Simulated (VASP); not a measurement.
# NiO (Fm-3m) in VASP: a series of runs

NiO is run at these levels: LDA+U; tasks: single point.

Everything below comes from runs of VASP 6.6.1. Logs are shortened: lines on timing, memory, paths and dates and some standing lists are left out, and cuts for length are marked.

## Step 1: The cell of the first run

It takes space group Fm-3m (No. 225, cubic). Conventional cell: a = 4.183 Å, b = 4.183 Å, c = 4.183 Å, α = 90.00°, β = 90.00°, γ = 90.00°. Within 2.8 Å of Ni (site symmetry m-3m) lie 6 O at 2.09 Å. Within 2.8 Å of O (site symmetry m-3m) lie 6 Ni at 2.09 Å.

## Step 2: Single point, LDA+U, collinear spin, ferromagnetic start

The input, INCAR:

```
SYSTEM = NiO
PREC = Accurate
ENCUT = 700
EDIFF = 1E-6
ISMEAR = 0
SIGMA = 0.05
LREAL = .False.
LASPH = .True.
NELM = 200
ALGO = Normal
ISIF = 2
LWAVE = .False.
LCHARG = .False.
ISPIN = 2
MAGMOM = 1.85 1.85 0.44 0.44
LORBIT = 11
NUPDOWN = 4.4
LMAXMIX = 4
LDAU = .True.
LDAUTYPE = 2
LDAUL = 2 -1
LDAUU = 4 0
LDAUJ = 0 0
LDAUPRINT = 1
NBANDS = 36
GGA_COMPAT = .False.
```

The input, KPOINTS:

```
regular mesh
0
Gamma
  8 8 8
  0 0 0
```

The input, POSCAR:

```
NiO
1.0
    0.0000000000      2.0913095100      2.0913095100
    2.0913095100      0.0000000000      2.0913095100
    4.1826190200      4.1826190200      0.0000000000
Ni O
2 2
Direct
    0.0000000000      0.0000000000      0.0000000000
    0.0000000000      0.0000000000      0.5000000000
    0.5000000000      0.5000000000      0.2500000000
    0.5000000000      0.5000000000      0.7500000000
```

Potentials or basis: VASP PAW LDA potentials, release 64 (Ni_sv_GW, O).

Started as:

```sh
$ cat potpaw_LDA.64/Ni_sv_GW/POTCAR potpaw_LDA.64/O/POTCAR > POTCAR
$ mpirun -np 1 vasp_std > vasp.out
```

OUTCAR:

```text
SYSTEM = NiO
   PREC = Accurate
   ENCUT = 700
   EDIFF = 1E-6
   ISMEAR = 0
   LREAL = .False.
   LASPH = .True.
   NELM = 200
   ISIF = 2
   ISPIN = 2
   LORBIT = 11
   NUPDOWN = 4.4

 ion  position               nearest neighbor table
   1  0.000  0.000  0.000-   4 2.09   3 2.09   4 2.09   3 2.09   4 2.09   3 2.09
   2  0.000  0.000  0.500-   3 2.09   3 2.09   4 2.09   3 2.09   4 2.09   4 2.09
   3  0.500  0.500  0.250-   1 2.09   1 2.09   2 2.09   1 2.09   2 2.09   2 2.09
   4  0.500  0.500  0.750-   2 2.09   1 2.09   2 2.09   1 2.09   2 2.09   1 2.09

  LATTYP: Found a trigonal (rhomboedric) cell.
 ALAT       =     5.1226411937
 COS(alpha) =     0.8333333333

  Lattice vectors:

 A1 = (   4.1826190200,   2.0913095100,  -2.0913095100)
 A2 = (   2.0913095100,   2.0913095100,  -4.1826190200)
 A3 = (   2.0913095100,   4.1826190200,  -2.0913095100)

Analysis of symmetry for initial positions (statically):
=====================================================================
 Subroutine PRICEL returns following result:

  LATTYP: Found a face centered cubic cell.
 ALAT       =     4.1826190200
[... 12 lines left out ...]
 Subroutine GETGRP returns: Found 12 space group operations
 (whereof 12 operations were pure point group operations)
 out of a pool of 12 trial point group operations.

The static configuration has the point symmetry D_3d.

Analysis of symmetry for dynamics (positions and initial velocities):
=====================================================================
 Subroutine PRICEL returns following result:

  LATTYP: Found a face centered cubic cell.
 ALAT       =     4.1826190200
[... 12 lines left out ...]
 Subroutine GETGRP returns: Found 12 space group operations
 (whereof 12 operations were pure point group operations)
 out of a pool of 12 trial point group operations.

The dynamic configuration has the point symmetry D_3d.

Analysis of structural, dynamic, and magnetic symmetry:
=====================================================================
 Subroutine PRICEL returns following result:

  LATTYP: Found a face centered cubic cell.
 ALAT       =     4.1826190200
[... 12 lines left out ...]
 Subroutine GETGRP returns: Found 12 space group operations
 (whereof 12 operations were pure point group operations)
 out of a pool of 12 trial point group operations.

The overall configuration has the point symmetry D_3d.

 Subroutine INISYM returns: Found 12 space group operations
 (whereof 12 operations are pure point group operations),
 and found     2 'primitive' translations

----------------------------------------------------------------------------------------

                                     Primitive cell

  volume of cell :      18.2930

  direct lattice vectors                    reciprocal lattice vectors
     0.000000000  2.091309510  2.091309510    -0.239084649  0.239084649  0.239084649
     2.091309510  0.000000000  2.091309510     0.239084649 -0.239084649  0.239084649
     2.091309510  2.091309510  0.000000000     0.239084649  0.239084649 -0.239084649

  length of vectors
     2.957558272  2.957558272  2.957558272     0.414106759  0.414106759  0.414106759
[... 141 lines left out ...]
  0.0000 -0.0000  0.0000  0.9046  0.0001
 -0.0000 -0.0001 -0.0000  0.0001  0.1489

 occupancies and eigenvectors

  o =  0.1489  v =  0.0000  0.0000  0.0000  0.0000  0.0000  0.0000  0.0001 -0.1644 -0.0001  0.9864      0.0000  0.0000  0.0000  0.0000  0.0000  0.0000  0.0000  0.0000  0.0000  0.0000
  o =  0.1489  v =  0.0000  0.0000  0.0000  0.0000  0.0000  0.0001  0.0000 -0.9864  0.0001 -0.1644      0.0000  0.0000  0.0000  0.0000  0.0000  0.0000  0.0000  0.0000  0.0000  0.0000
  o =  0.9045  v =  0.0000  0.0000  0.0000  0.0000  0.0000  0.5774 -0.5774 -0.0000 -0.5774 -0.0000      0.0000  0.0000  0.0000  0.0000  0.0000  0.0000  0.0000  0.0000  0.0000  0.0000
  o =  0.9046  v =  0.0000  0.0000  0.0000  0.0000  0.0000 -0.2692  0.5329 -0.0000 -0.8022 -0.0001      0.0000  0.0000  0.0000  0.0000  0.0000  0.0000  0.0000  0.0000  0.0000  0.0000
  o =  0.9046  v =  0.0000  0.0000  0.0000  0.0000  0.0000  0.7708  0.6186  0.0001  0.1523 -0.0000      0.0000  0.0000  0.0000  0.0000  0.0000  0.0000  0.0000  0.0000  0.0000  0.0000
  o =  0.9331  v = -0.2730  0.5299  0.0001 -0.8029  0.0002  0.0000  0.0000  0.0000  0.0000  0.0000      0.0000  0.0000  0.0000  0.0000  0.0000  0.0000  0.0000  0.0000  0.0000  0.0000
  o =  0.9331  v = -0.7695 -0.6212  0.0002 -0.1483 -0.0001  0.0000  0.0000  0.0000  0.0000  0.0000      0.0000  0.0000  0.0000  0.0000  0.0000  0.0000  0.0000  0.0000  0.0000  0.0000
  o =  0.9331  v =  0.5774 -0.5774 -0.0000 -0.5774 -0.0000  0.0000  0.0000  0.0000  0.0000  0.0000      0.0000  0.0000  0.0000  0.0000  0.0000  0.0000  0.0000  0.0000  0.0000  0.0000
  o =  0.9660  v =  0.0000 -0.0001 -0.0000  0.0001  1.0000  0.0000  0.0000  0.0000  0.0000  0.0000      0.0000  0.0000  0.0000  0.0000  0.0000  0.0000  0.0000  0.0000  0.0000  0.0000
  o =  0.9660  v = -0.0001 -0.0001 -1.0000 -0.0001 -0.0000  0.0000  0.0000  0.0000  0.0000  0.0000      0.0000  0.0000  0.0000  0.0000  0.0000  0.0000  0.0000  0.0000  0.0000  0.0000

atom =   2  type =  1  l = 2

 onsite density matrix

spin component  1

  0.9331 -0.0000  0.0000 -0.0000  0.0000
 -0.0000  0.9331  0.0000  0.0000 -0.0000
  0.0000  0.0000  0.9660  0.0000 -0.0000
 -0.0000  0.0000  0.0000  0.9331  0.0000
  0.0000 -0.0000 -0.0000  0.0000  0.9660

spin component  2

  0.9046  0.0000  0.0001  0.0000 -0.0000
  0.0000  0.9046  0.0000 -0.0000 -0.0001
  0.0001  0.0000  0.1489  0.0000 -0.0000
  0.0000 -0.0000  0.0000  0.9046  0.0001
 -0.0000 -0.0001 -0.0000  0.0001  0.1489

 occupancies and eigenvectors

  o =  0.1489  v =  0.0000  0.0000  0.0000  0.0000  0.0000  0.0000 -0.0001 -0.0000  0.0001 -1.0000      0.0000  0.0000  0.0000  0.0000  0.0000  0.0000  0.0000  0.0000  0.0000  0.0000
  o =  0.1489  v =  0.0000  0.0000  0.0000  0.0000  0.0000  0.0001  0.0000 -1.0000  0.0000  0.0000      0.0000  0.0000  0.0000  0.0000  0.0000  0.0000  0.0000  0.0000  0.0000  0.0000
  o =  0.9045  v =  0.0000  0.0000  0.0000  0.0000  0.0000 -0.5774  0.5774  0.0000  0.5774 -0.0000      0.0000  0.0000  0.0000  0.0000  0.0000  0.0000  0.0000  0.0000  0.0000  0.0000
  o =  0.9046  v =  0.0000  0.0000  0.0000  0.0000  0.0000  0.0000 -0.7071 -0.0000  0.7071  0.0001      0.0000  0.0000  0.0000  0.0000  0.0000  0.0000  0.0000  0.0000  0.0000  0.0000
  o =  0.9046  v =  0.0000  0.0000  0.0000  0.0000  0.0000  0.8165  0.4082  0.0001  0.4082 -0.0000      0.0000  0.0000  0.0000  0.0000  0.0000  0.0000  0.0000  0.0000  0.0000  0.0000
  o =  0.9331  v = -0.7740 -0.1620  0.0002 -0.6121  0.0001  0.0000  0.0000  0.0000  0.0000  0.0000      0.0000  0.0000  0.0000  0.0000  0.0000  0.0000  0.0000  0.0000  0.0000  0.0000
  o =  0.9331  v =  0.2599  0.8003 -0.0001 -0.5404  0.0002  0.0000  0.0000  0.0000  0.0000  0.0000      0.0000  0.0000  0.0000  0.0000  0.0000  0.0000  0.0000  0.0000  0.0000  0.0000
  o =  0.9331  v =  0.5774 -0.5774  0.0000 -0.5774 -0.0000  0.0000  0.0000  0.0000  0.0000  0.0000      0.0000  0.0000  0.0000  0.0000  0.0000  0.0000  0.0000  0.0000  0.0000  0.0000
  o =  0.9660  v =  0.0000 -0.0001 -0.0000  0.0001  1.0000  0.0000  0.0000  0.0000  0.0000  0.0000      0.0000  0.0000  0.0000  0.0000  0.0000  0.0000  0.0000  0.0000  0.0000  0.0000
  o =  0.9660  v = -0.0001 -0.0001 -1.0000 -0.0001 -0.0000  0.0000  0.0000  0.0000  0.0000  0.0000      0.0000  0.0000  0.0000  0.0000  0.0000  0.0000  0.0000  0.0000  0.0000  0.0000

 number of electron      47.9999998 magnetization       4.4000002

 Free energy of the ion-electron system (eV)
  ---------------------------------------------------
  ext. energy  EPLUGINS =         0.00000000
  ---------------------------------------------------
  free energy    TOTEN  =       -23.51955710 eV

  energy without entropy =      -23.51689334  energy(sigma->0) =      -23.51822522

 E-fermi :   4.8593     XC(G=0): -13.5665

 val. band max:       11.0789753645   @ k =  -0.1250   0.0000   0.3750
 cond. band min:       4.8616021145   @ k =  -0.1250   0.0000   0.3750
 fundamental gap:     -6.2173732500
 Fermi energy:        11.0834866865

 spin component 1

 k-point     1 :       0.0000    0.0000    0.0000
  band No.  band energies     occupation
      1     -97.1206      1.00000
      2     -97.1185      1.00000
      3     -58.1173      1.00000
      4     -58.0903      1.00000
      5     -58.0903      1.00000
      6     -58.0863      1.00000
[... 1865 lines left out ...]
     35      23.4477      0.00000
     36      28.1583      0.00000

 [... further k-points ...]

------------------------ aborting loop because EDIFF is reached ----------------------------------------

  FORCE on cell =-STRESS in cart. coord.  units (eV):
  Direction    XX          YY          ZZ          XY          YZ          ZX
  --------------------------------------------------------------------------------------
  -------------------------------------------------------------------------------------
  Total       -0.9445488     -0.9445488     -0.9445488     -0.0041975      0.0041975      0.0041975
  in kB      -41.3637662    -41.3637662    -41.3637662     -0.1838193      0.1838193      0.1838193
  external PRESSURE =     -41.3637662 kB  Pullay stress =       0.0000000 kB

 VOLUME and BASIS-vectors are now :
 -----------------------------------------------------------------------------
  energy-cutoff  :      700.00
  volume of cell :       36.59
      direct lattice vectors                 reciprocal lattice vectors
     0.000000000  2.091309510  2.091309510    -0.239084649  0.239084649  0.239084649
     2.091309510  0.000000000  2.091309510     0.239084649 -0.239084649  0.239084649
     4.182619020  4.182619020  0.000000000     0.119542324  0.119542324 -0.119542324

 POSITION                                       TOTAL-FORCE (eV/Angst)
 -----------------------------------------------------------------------------------
      0.00000      0.00000      0.00000        -0.000000     -0.000000     -0.000000
      2.09131      2.09131      0.00000         0.000000     -0.000000     -0.000000
      2.09131      2.09131      2.09131        -0.000000      0.000000      0.000000
      4.18262      4.18262      2.09131         0.000000      0.000000      0.000000
 -----------------------------------------------------------------------------------
    total drift:                                0.000000      0.000000      0.000000

  FREE ENERGIE OF THE ION-ELECTRON SYSTEM (eV)
  ---------------------------------------------------
  free  energy   TOTEN  =       -23.5195570990 eV

  energy  without entropy=      -23.5168933388  energy(sigma->0) =      -23.51822522

 total charge

# of ion       s       p       d       f       tot
--------------------------------------------------
    1        2.177   6.228   7.716   0.010  16.131
    2        2.177   6.228   7.716   0.010  16.131
    3        1.550   3.425   0.000   0.000   4.975
    4        1.550   3.425   0.000   0.000   4.975
--------------------------------------------------
tot          7.454  19.308  15.432   0.019  42.213

 magnetization (x)

# of ion       s       p       d       f       tot
--------------------------------------------------
    1        0.025   0.017   1.717   0.001   1.760
    2        0.025   0.017   1.717   0.001   1.760
    3        0.046   0.302   0.000   0.000   0.348
    4        0.046   0.302   0.000   0.000   0.348
--------------------------------------------------
tot          0.141   0.639   3.435   0.002   4.217
```

Run time: 7.2 min. Hardware: 1 thread of Intel Xeon Platinum 8259CL at 2.50GHz (Skylake/Cascade Lake), shared host; peak memory 0.32 GiB.

What came out:

| Property | Result |
| --- | --- |
| Free energy | -23.5196 eV |
| Pressure | -4.1 GPa |
| Net moment | 4.40 μB per cell |
| Site moments | Ni +1.76; O +0.35 μB |
| Valence electrons inside the program's atomic spheres | Ni 16.13; O 4.97 |

Eigenvalues of the final occupation matrices:
```tsv
site	spin	trace	eigenvalues
site 1 d	1	4.73	0.93 0.93 0.93 0.97 0.97
site 1 d	2	3.01	0.15 0.15 0.90 0.90 0.90
site 2 d	1	4.73	0.93 0.93 0.93 0.97 0.97
site 2 d	2	3.01	0.15 0.15 0.90 0.90 0.90
```

Caveat: the cell stands under tension; the total moment is fixed, so each spin has its own Fermi level and the state may be an excited one. The state reached can hang on the start; a lower one may exist.

## Step 3: Single point, LDA+U, collinear spin, antiferromagnetic start

The input, INCAR:

```
SYSTEM = NiO
  PREC = Accurate
  ENCUT = 700
  EDIFF = 1E-6
  ISMEAR = 0
  SIGMA = 0.05
  LREAL = .False.
  LASPH = .True.
  NELM = 200
  ALGO = Normal
  ISIF = 2
  LWAVE = .False.
  LCHARG = .False.
  ISPIN = 2
  MAGMOM = 1.54 -1.54 0 0
  LORBIT = 11
  LMAXMIX = 4
  LDAU = .True.
  LDAUTYPE = 2
  LDAUL = 2 -1
  LDAUU = 4 0
  LDAUJ = 0 0
  LDAUPRINT = 1
  GGA = CA
  NBANDS = 36
  GGA_COMPAT = .False.
```

KPOINTS is that of step 2.

POSCAR is that of step 2.

Potentials or basis: VASP PAW LDA potentials, release 64 (Ni_sv_GW, O).

Started as:

```sh
$ cat potpaw_LDA.64/Ni_sv_GW/POTCAR potpaw_LDA.64/O/POTCAR > POTCAR
$ mpirun -np 1 vasp_std > vasp.out
```

Run time: 10 min. Hardware: 1 thread of AMD EPYC 7R43 (Zen 3), shared host; peak memory 0.28 GiB.

It converged, with:

* Free energy: -24.9143 eV
* Pressure: -13.8 GPa
* Band gap on the k mesh: 2.38 eV
* Net moment: 0.00 μB per cell
* Site moments: Ni +1.59, -1.59; O +0.00 μB
* Valence electrons inside the program's atomic spheres: Ni 16.16; O 4.97

Stress tensor (GPa, compression positive):
```
-13.82  -0.19   0.19
 -0.19 -13.82   0.19
  0.19   0.19 -13.82
```

Levels at points of the mesh, in eV from the valence-band top:
Spin up:
| k point | band 20 | band 21 | band 22 | band 23 | band 24 | band 25 | band 26 | band 27 | band 28 | band 29 |
| --- | --- | --- | --- | --- | --- | --- | --- | --- | --- | --- |
| (0.00, 0.00, 0.00) | -1.42 | -1.41 | -0.90 | -0.79 | -0.79 | 2.88 | 3.27 | 3.27 | 6.73 | 11.26 |
| (0.50, 0.00, 0.00) | -1.56 | -1.33 | -0.77 | -0.59 | -0.42 | 3.40 | 3.54 | 6.74 | 7.27 | 11.25 |
| (0.00, 0.00, 0.50) | -1.25 | -1.25 | -1.08 | 0.00 | 0.00 | 2.96 | 2.96 | 5.54 | 5.66 | 13.11 |
| (0.50, 0.00, 0.50) | -1.49 | -0.89 | -0.83 | -0.71 | -0.45 | 2.99 | 3.04 | 8.61 | 8.79 | 10.84 |
Spin down:
```tsv
k point	band 21	band 22	band 23	band 24	band 25	band 26	band 27	band 28
(0.00, 0.00, 0.00)	-1.41	-0.90	-0.79	-0.79	2.88	3.27	3.27	6.73
(0.50, 0.00, 0.00)	-1.33	-0.77	-0.59	-0.42	3.40	3.54	6.74	7.27
(0.00, 0.00, 0.50)	-1.25	-1.08	0.00	0.00	2.96	2.96	5.54	5.66
(0.50, 0.00, 0.50)	-0.89	-0.83	-0.71	-0.45	2.99	3.04	8.61	8.79
```

Eigenvalues of the final occupation matrices:
| site | spin | trace | eigenvalues |
| --- | --- | --- | --- |
| site 1 d | 1 | 4.70 | 0.93 0.93 0.93 0.95 0.95 |
| site 1 d | 2 | 3.10 | 0.17 0.17 0.92 0.92 0.92 |
| site 2 d | 1 | 3.10 | 0.17 0.17 0.92 0.92 0.92 |
| site 2 d | 2 | 4.70 | 0.93 0.93 0.93 0.95 0.95 |

Caveat: the cell stands under tension.
